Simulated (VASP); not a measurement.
# Ca (C2/m) in VASP: a series of runs

Runs on Ca. Level: PBE. Tasks: single point.

Everything below comes from runs of VASP 6.6.1. Logs are shortened: lines on timing, memory, paths and dates and some standing lists are left out, and cuts for length are marked.

**1. The cell of the first run**

It takes space group C2/m (No. 12, monoclinic). Conventional cell: a = 6.131 Å, b = 4.410 Å, c = 4.393 Å, α = 90.00°, β = 134.02°, γ = 90.00°. Ca (site symmetry 2/m) has 14 Ca at 3.78 to 4.41 Å within 5.0 Å.

**2. Single point, PBE (strain +0.0300 x Voigt [0, 0, 0, 0, 1, 0])**

The input, INCAR:

```
SYSTEM = Ca
  PREC = Accurate
  ENCUT = 520
  EDIFF = 1E-6
  ISMEAR = 0
  SIGMA = 0.15
  LREAL = .False.
  LASPH = .True.
  NELM = 100
  ALGO = Fast
  ISIF = 2
  LWAVE = .False.
  LCHARG = .False.
  GGA = PE
  NBANDS = 11
```

The input, KPOINTS:

```
Automatic mesh
0
Gamma
  16 16 16
  0 0 0
```

The input, POSCAR:

```
Ca
1.0
   -2.1722631814      2.2052049036      2.1630367364
    2.2381466257     -2.2052049036      2.2291928836
    2.1722631814      2.2052049036     -2.1630367364
Ca
1
Direct
    0.5000000000      0.5000000000      0.0000000000
```

Potentials or basis: VASP PAW PBE potentials, release 64 (Ca_sv).

Launch:

```console
> cat potpaw_PBE.64/Ca_sv/POTCAR > POTCAR
> mpirun -np 1 vasp_std > vasp.out
```

OUTCAR:

```text
SYSTEM = Ca
   PREC = Accurate
   ENCUT = 520
   EDIFF = 1E-6
   ISMEAR = 0
   LREAL = .False.
   LASPH = .True.
   NELM = 100
   ISIF = 2
   GGA = PE

 ion  position               nearest neighbor table
   1  0.500  0.500  0.000-

  LATTYP: Found a base centered monoclinic cell.
 ALAT       =     6.1310538253
 B/A-ratio  =     0.7193559106
 C/A-ratio  =     0.7164712369
 COS(beta)  =    -0.6948929870

  Lattice vectors:

 A1 = (   2.1722631814,  -2.2052049036,  -2.1630367364)
 A2 = (   2.1722631814,   2.2052049036,  -2.1630367364)
 A3 = (   0.0658834443,   0.0000000000,   4.3922296200)

Analysis of symmetry for initial positions (statically):
=====================================================================
 Subroutine PRICEL returns:
 Original cell was already a primitive cell.

 Routine SETGRP: Setting up the symmetry group for a
 base centered monoclinic supercell.

 Subroutine GETGRP returns: Found  4 space group operations
 (whereof  4 operations were pure point group operations)
 out of a pool of  4 trial point group operations.

The static configuration has the point symmetry C_2h.

Analysis of symmetry for dynamics (positions and initial velocities):
=====================================================================
 Subroutine PRICEL returns:
 Original cell was already a primitive cell.

 Routine SETGRP: Setting up the symmetry group for a
 base centered monoclinic supercell.

 Subroutine GETGRP returns: Found  4 space group operations
 (whereof  4 operations were pure point group operations)
 out of a pool of  4 trial point group operations.

The dynamic configuration has the point symmetry C_2h.

 Subroutine INISYM returns: Found  4 space group operations
 (whereof  4 operations are pure point group operations),
 and found     1 'primitive' translations

----------------------------------------------------------------------------------------

                                     Primitive cell

  volume of cell :      42.7086

  direct lattice vectors                    reciprocal lattice vectors
    -2.172263181  2.205204904  2.163036736    -0.003415891  0.226736300  0.227726038
     2.238146626 -2.205204904  2.229192884     0.223371436  0.000000000  0.224324228
     2.172263181  2.205204904 -2.163036736     0.226787327  0.226736300 -0.003401810

  length of vectors
     3.776292351  3.852470623  3.776292351     0.321372317  0.316569357  0.320707676

  position of ions in fractional coordinates (direct lattice)
     0.500000000  0.500000000  0.000000000

  ion indices of the primitive-cell ions
   primitive index   ion index
                 1           1

----------------------------------------------------------------------------------------

 KPOINTS: Automatic mesh

Automatic generation of k-mesh.
 Grid dimensions read from file:
 generate k-points for:   16   16   16

 Generating k-lattice:

  Cartesian coordinates                     Fractional coordinates (reciprocal lattice)
    -0.000213493  0.014171019  0.014232877     0.062500000  0.000000000 -0.000000000
     0.013960715  0.000000000  0.014020264     0.000000000  0.062500000 -0.000000000
     0.014174208  0.014171019 -0.000212613    -0.000000000  0.000000000  0.062500000

  Length of vectors
     0.020085770  0.019785585  0.020044230

  Shift w.r.t. Gamma in fractional coordinates (k-lattice)
     0.000000000  0.000000000  0.000000000

 Subroutine IBZKPT returns following result:
 ===========================================

 Found   1098 irreducible k-points:

 Following reciprocal coordinates:
            Coordinates               Weight
  0.000000  0.000000  0.000000      1.000000
  0.062500 -0.000000  0.000000      4.000000
  0.125000 -0.000000  0.000000      4.000000
  0.187500 -0.000000  0.000000      4.000000
  0.250000 -0.000000  0.000000      4.000000
  0.312500  0.000000  0.000000      4.000000
[... 16 lines left out ...]
 -0.187500  0.062500 -0.000000      4.000000
 -0.125000  0.062500 -0.000000      4.000000
 [... further k-points ...]
   k-points           NKPTS =   1098   k-points in BZ     NKDIM =   1098   number of bands    NBANDS=     11
   number of dos      NEDOS =    301   number of ions     NIONS =      1
   total plane-waves  NPLWV =  23520
   dimension x,y,z NGX =    28 NGY =   30 NGZ =   28
   dimension x,y,z NGXF=    56 NGYF=   60 NGZF=   56
   ions per type =               1
   NGX,Y,Z   is equivalent  to a cutoff of  12.33, 12.95, 12.33 a.u.
   NGXF,Y,Z  is equivalent  to a cutoff of  24.65, 25.89, 24.65 a.u.
 SYSTEM =  Ca
   PREC   = accura    normal or accurate (medium, high low for compatibility)
   ISTART =      0    job   : 0-new  1-cont  2-samecut
   ICHARG =      2    charge: 1-file 2-atom 10-const
   ISPIN  =      1    spin polarized calculation?
   LNONCOLLINEAR =      F non collinear calculations
   LSORBIT =      F    spin-orbit coupling
   LASPH  =      T    aspherical Exc in radial PAW
   ENCUT  =  520.0 eV  38.22 Ry    6.18 a.u.   7.02  7.16  7.02*2*pi/ulx,y,z
   NELM   =    100;   NELMIN=  2; NELMDL= -5     # of ELM steps
   EDIFF  = 0.1E-05   stopping-criterion for ELM
   LREAL  =      F    real-space projection
   EDIFFG = 0.1E-04   stopping-criterion for IOM
   NSW    =      0    number of steps for IOM
   IBRION =     -1    ionic relax: 0-MD 1-quasi-New 2-CG
   NFREE  =      0    steps in history (QN), initial steepest desc. (CG)
   ISIF   =      2    stress and relaxation
   ISYM   =      2    0-nonsym 1-usesym 2-fastsym
   POTIM  = 0.5000    time-step for ionic-motion
   TEBEG  =    0.0;   TEEND  =   0.0 temperature during run
   PSTRESS=    0.0 pullay stress
   NELECT =      10.0000    total number of electrons
   NUPDOWN=      -1.0000    fix difference up-down
   EMIN   =  10.00;   EMAX   =-10.00  energy-range for DOS
   EFERMI =   0.00;   METHOD = LEGACY
   ISMEAR =     0;   SIGMA  =   0.15  broadening in eV -4-tet -1-fermi 0-gaus
   EFERMI_NEDOS =   21; number of points for ismear=-14 and -15
   IALGO  =     68    algorithm
   IMIX   =      4    mixing-type and parameters
     AMIX     =   0.40;   BMIX     =  1.00
     AMIX_MAG =   1.60;   BMIX_MAG =  1.00
  volume/ion in A,a.u.               =      42.71       288.21
  Fermi-wavevector in a.u.,A,eV,Ry     =   1.009028  1.906786 13.852594  1.018137
  Thomas-Fermi vector in A             =   2.141931
   LORBIT       =      0    0 simple, 1 ext, 2 COOP (PROOUT), +10 PAW based schemes
   GGA     = PE    functional components
   LHFCALC =     F    Hartree Fock is set to
   AEXX    =    0.0000 exact exchange contribution
   IVDW    =     0    specifies the selected vdW correction
   LEPSILON=     F    determine dielectric tensor
   LRPA    =     F    only Hartree local field effects (RPA)
 non-spin polarized calculation
 RMM-DIIS sequential band-by-band and
 Gauss-broadening in eV      SIGMA  =   0.15
  energy-cutoff  :      520.00
  volume of cell :       42.71
 maximum number of plane-waves:      1166
   NGX = 13   NGY = 15   NGZ = 13

 number of electron      10.0000000 magnetization

 Free energy of the ion-electron system (eV)
  ---------------------------------------------------
  ext. energy  EPLUGINS =         0.00000000
  ---------------------------------------------------
  free energy    TOTEN  =        -1.92033779 eV

  energy without entropy =       -1.90242012  energy(sigma->0) =       -1.91137896

 E-fermi :   1.9647     XC(G=0):  -7.6979

 val. band max:        1.9631582447   @ k =  -0.4375  -0.4375   0.1875
 cond. band min:       1.9648454054   @ k =  -0.4375  -0.2500   0.1250
 fundamental gap:      0.0016871607
 Fermi energy:         1.9647187165

 k-point     1 :       0.0000    0.0000    0.0000
  band No.  band energies     occupation
      1     -40.1288      2.00000
      2     -21.0468      2.00000
      3     -21.0452      2.00000
      4     -21.0450      2.00000
      5      -2.0863      2.00000
      6       4.1447      0.00000
      7       4.2334      0.00000
      8       4.3252      0.00000
      9       5.2710      0.00000
     10       5.2994      0.00000
     11      11.9252      0.00000

 k-point     2 :       0.0625   -0.0000    0.0000
  band No.  band energies     occupation
      1     -40.1283      2.00000
      2     -21.0513      2.00000
      3     -21.0472      2.00000
      4     -21.0455      2.00000
      5      -2.0161      2.00000
      6       4.1282      0.00000
      7       4.2309      0.00000
      8       4.3274      0.00000
      9       5.2313      0.00000
     10       5.2857      0.00000
     11      11.9880      0.00000

 k-point     3 :       0.1250   -0.0000    0.0000
  band No.  band energies     occupation
      1     -40.1268      2.00000
      2     -21.0661      2.00000
      3     -21.0520      2.00000
      4     -21.0457      2.00000
      5      -1.8079      2.00000
      6       4.0328      0.00000
      7       4.1310      0.00000
      8       4.4491      0.00000
      9       5.1291      0.00000
     10       5.2887      0.00000
     11      11.6334      0.00000

 k-point     4 :       0.1875   -0.0000    0.0000
  band No.  band energies     occupation
      1     -40.1245      2.00000
      2     -21.0883      2.00000
      3     -21.0593      2.00000
      4     -21.0456      2.00000
      5      -1.4700      2.00000
      6       3.8487      0.00000
      7       3.9095      0.00000
      8       4.6933      0.00000
      9       5.0800      0.00000
     10       5.3069      0.00000
     11      10.7732      0.00000
[... 239 lines left out ...]
 k-point    22 :      -0.2500    0.0625   -0.0000
  band No.  band energies     occupation
      1     -40.1227      2.00000
      2     -21.1063      2.00000
      3     -21.0615      2.00000
      4     -21.0472      2.00000
      5      -1.2026      2.00000
      6       3.6829      0.00000
      7       3.7800      0.00000
      8       4.8754      0.00000
      9       5.0457      0.00000
     10       5.3506      0.00000
     11      10.2462      0.00000

 k-point    23 :      -0.1875    0.0625   -0.0000
  band No.  band energies     occupation
      1     -40.1252      2.00000
      2     -21.0822      2.00000
      3     -21.0534      2.00000
      4     -21.0473      2.00000
      5      -1.6002      2.00000
      6       3.9417      0.00000
      7       4.0149      0.00000
      8       4.5753      0.00000
      9       5.0506      0.00000
     10       5.3129      0.00000
     11      11.2500      0.00000

 k-point    24 :      -0.1250    0.0625   -0.0000
  band No.  band energies     occupation
      1     -40.1272      2.00000
      2     -21.0628      2.00000
      3     -21.0481      2.00000
      4     -21.0469      2.00000
      5      -1.8752      2.00000
      6       4.0759      0.00000
      7       4.2088      0.00000
      8       4.3661      0.00000
      9       5.1320      0.00000
     10       5.2946      0.00000
     11      11.8972      0.00000

 [... further k-points ...]

------------------------ aborting loop because EDIFF is reached ----------------------------------------

  FORCE on cell =-STRESS in cart. coord.  units (eV):
  Direction    XX          YY          ZZ          XY          YZ          ZX
  --------------------------------------------------------------------------------------
  -------------------------------------------------------------------------------------
  Total       -0.0502500     -0.0461542     -0.0520365      0.0000000      0.0000000     -0.1089013
  in kB       -1.8850870     -1.7314382     -1.9521072      0.0000000      0.0000000     -4.0853417
  external PRESSURE =      -1.8562108 kB  Pullay stress =       0.0000000 kB

 VOLUME and BASIS-vectors are now :
 -----------------------------------------------------------------------------
  energy-cutoff  :      520.00
  volume of cell :       42.71
      direct lattice vectors                 reciprocal lattice vectors
    -2.172263181  2.205204904  2.163036736    -0.003415891  0.226736300  0.227726038
     2.238146626 -2.205204904  2.229192884     0.223371436  0.000000000  0.224324228
     2.172263181  2.205204904 -2.163036736     0.226787327  0.226736300 -0.003401810

 POSITION                                       TOTAL-FORCE (eV/Angst)
 -----------------------------------------------------------------------------------
      0.03294      0.00000      2.19611         0.000000      0.000000      0.000000
 -----------------------------------------------------------------------------------
    total drift:                                0.000000     -0.000000      0.000000

  FREE ENERGIE OF THE ION-ELECTRON SYSTEM (eV)
  ---------------------------------------------------
  free  energy   TOTEN  =        -1.9203377924 eV

  energy  without entropy=       -1.9024201181  energy(sigma->0) =       -1.91137896
```

It took 2.9 min on 1 thread of Intel Xeon 6975P-C (Granite Rapids), shared host; peak memory 0.58 GiB.

What came out:

* Free energy: -1.9203 eV
* Pressure: -0.2 GPa
* Band gap on the k mesh: zero (bands 5 and 6 overlap by 0.42 eV)

Stress tensor (GPa, compression positive):
```
-0.19  0.00 -0.41
 0.00 -0.17  0.00
-0.41  0.00 -0.20
```

Levels at points of the mesh, in eV from the Fermi level:
```
           k point  band 3  band 4  band 5  band 6  band 7  band 8
(0.00, 0.00, 0.00)  -23.01  -23.01   -4.05    2.18    2.27    2.36
(0.50, 0.00, 0.00)  -23.05  -23.01   -0.90   -0.04    1.32    3.22
(0.00, 0.50, 0.00)  -23.05  -23.01   -0.97   -0.14    1.30    3.29
(0.50, 0.50, 0.00)  -23.06  -23.01   -0.91   -0.05    1.34    3.20
(0.50, 0.00, 0.50)  -23.06  -23.01   -0.83    0.07    1.34    3.16
(0.50, 0.50, 0.50)  -23.11  -23.09    0.05    0.06    3.85    3.85
```

Caveat: the cell differs from its parent crystal (strain +0.0300 x Voigt [0, 0, 0, 0, 1, 0]).

**3. Single point, PBE (strain +0.0100 x Voigt [0, 0, 0, 0, 1, 0])**

The input, INCAR:

```
SYSTEM = Ca
PREC = Accurate
ENCUT = 520
EDIFF = 1E-7
ISMEAR = 0
SIGMA = 0.15
LREAL = .False.
LASPH = .True.
NELM = 100
ALGO = Fast
ISIF = 2
LWAVE = .False.
LCHARG = .False.
GGA = PE
NBANDS = 11
```

KPOINTS is that of step 2.

The input, POSCAR:

```
Ca
1.0
   -2.1942243296      2.2052049036      2.1850887855
    2.2161854776     -2.2052049036      2.2071408345
    2.1942243296      2.2052049036     -2.1850887855
Ca
1
Direct
    0.5000000000      0.5000000000      0.0000000000
```

Potentials or basis: VASP PAW PBE potentials, release 64 (Ca_sv).

Launch:

```console
> cat potpaw_PBE.64/Ca_sv/POTCAR > POTCAR
> mpirun -np 1 vasp_std > vasp.out
```

Wall time 3.5 min (1 thread of Intel Xeon 6975P-C (Granite Rapids), shared host); peak memory 0.58 GiB.

Results (log left out):

```yaml
Free_energy: -1.9218 eV
Pressure: -0.2 GPa
Band_gap_on_the_k_mesh: zero (bands 5 and 6 overlap by 0.39 eV)
```

Stress tensor (GPa, compression positive):
```
-0.21  0.00 -0.13
 0.00 -0.21  0.00
-0.13  0.00 -0.22
```

Levels at points of the mesh, in eV from the Fermi level:
```csv
k point,band 2,band 3,band 4,band 5,band 6,band 7,band 8,band 9
"(0.00, 0.00, 0.00)",-23.01,-23.01,-23.01,-4.05,2.24,2.28,2.30,3.30
"(0.50, 0.00, 0.00)",-23.15,-23.06,-23.01,-0.90,-0.04,1.32,3.22,3.59
"(0.00, 0.50, 0.00)",-23.14,-23.06,-23.01,-0.92,-0.07,1.31,3.24,3.61
"(0.50, 0.50, 0.00)",-23.15,-23.06,-23.01,-0.91,-0.05,1.34,3.20,3.58
"(0.50, 0.00, 0.50)",-23.15,-23.06,-23.01,-0.88,0.00,1.32,3.20,3.56
"(0.50, 0.50, 0.50)",-23.11,-23.11,-23.10,0.05,0.06,3.85,3.85,3.92
```

Caveat: the cell differs from its parent crystal (strain +0.0100 x Voigt [0, 0, 0, 0, 1, 0]).

**4. Single point, PBE (strain +0.0250 x Voigt [0, 0, 0, 0, 1, 0])**

The input, INCAR:

```
SYSTEM = Ca
PREC = Accurate
ENCUT = 520
EDIFF = 1E-7
ISMEAR = 0
SIGMA = 0.15
LREAL = .False.
LASPH = .True.
NELM = 60
ALGO = Fast
ISIF = 2
LWAVE = .False.
LCHARG = .True.
GGA = PE
LELF = .True.
LVHAR = .True.
NBANDS = 11
```

KPOINTS is that of step 3.

The input, POSCAR:

```
Ca
1.0
   -2.1777534685      2.2052049036      2.1685497487
    2.2326563387     -2.2052049036      2.2236798713
    2.1777534685      2.2052049036     -2.1685497487
Ca
1
Direct
    0.5000000000      0.5000000000      0.0000000000
```

Launch:

```console
> cat potpaw_PBE.64/Ca_sv/POTCAR > POTCAR
> mpirun -np 1 vasp_std > vasp.out
```

Run time: 3.9 min. Hardware: 1 thread of Intel Xeon 6975P-C (Granite Rapids), shared host; peak memory 0.58 GiB.

It converged, with:

```yaml
Free_energy: -1.9208 eV
Pressure: -0.2 GPa
Band_gap_on_the_k_mesh: zero (bands 5 and 6 overlap by 0.41 eV)
```

Stress tensor (GPa, compression positive):
```
-0.21  0.00 -0.34
 0.00 -0.20  0.00
-0.34  0.00 -0.22
```

Levels at points of the mesh, in eV from the Fermi level:
| k point | band 2 | band 3 | band 4 | band 5 | band 6 | band 7 | band 8 | band 9 |
| --- | --- | --- | --- | --- | --- | --- | --- | --- |
| (0.00, 0.00, 0.00) | -23.01 | -23.01 | -23.01 | -4.05 | 2.19 | 2.27 | 2.35 | 3.30 |
| (0.50, 0.00, 0.00) | -23.15 | -23.06 | -23.01 | -0.90 | -0.04 | 1.32 | 3.22 | 3.59 |
| (0.00, 0.50, 0.00) | -23.14 | -23.05 | -23.01 | -0.96 | -0.12 | 1.30 | 3.27 | 3.64 |
| (0.50, 0.50, 0.00) | -23.15 | -23.06 | -23.01 | -0.91 | -0.05 | 1.34 | 3.20 | 3.58 |
| (0.50, 0.00, 0.50) | -23.15 | -23.06 | -23.01 | -0.84 | 0.05 | 1.34 | 3.17 | 3.53 |
| (0.50, 0.50, 0.50) | -23.12 | -23.11 | -23.10 | 0.05 | 0.06 | 3.85 | 3.85 | 3.92 |

Caveat: the cell differs from its parent crystal (strain +0.0250 x Voigt [0, 0, 0, 0, 1, 0]).

**5. Summary**

```csv
cell,further INCAR settings,gap on the mesh (eV),pressure (GPa)
"a = 3.776, b = 3.852 Å, angles 109.4, 108.5, 109.7°, 1 atom",ALGO = Fast; EDIFF = 1e-06; NBANDS = 11,none,-0.2
"a = 3.802, b = 3.827 Å, angles 109.4, 109.1, 109.7°, 1 atom",ALGO = Fast; EDIFF = 1e-07; NBANDS = 11,none,-0.2
"a = 3.783, b = 3.846 Å, angles 109.4, 108.7, 109.7°, 1 atom",ALGO = Fast; EDIFF = 1e-07; NBANDS = 11,none,-0.2
```

Alike in all rows: task single point; level PBE; potentials or basis VASP PAW PBE potentials, release 64 (Ca_sv); no spin polarisation; k mesh 16 × 16 × 16; cutoff (eV) 520; smearing gaussian 0.15 eV.

Absolute energies hang on the potentials; compare differences alone.
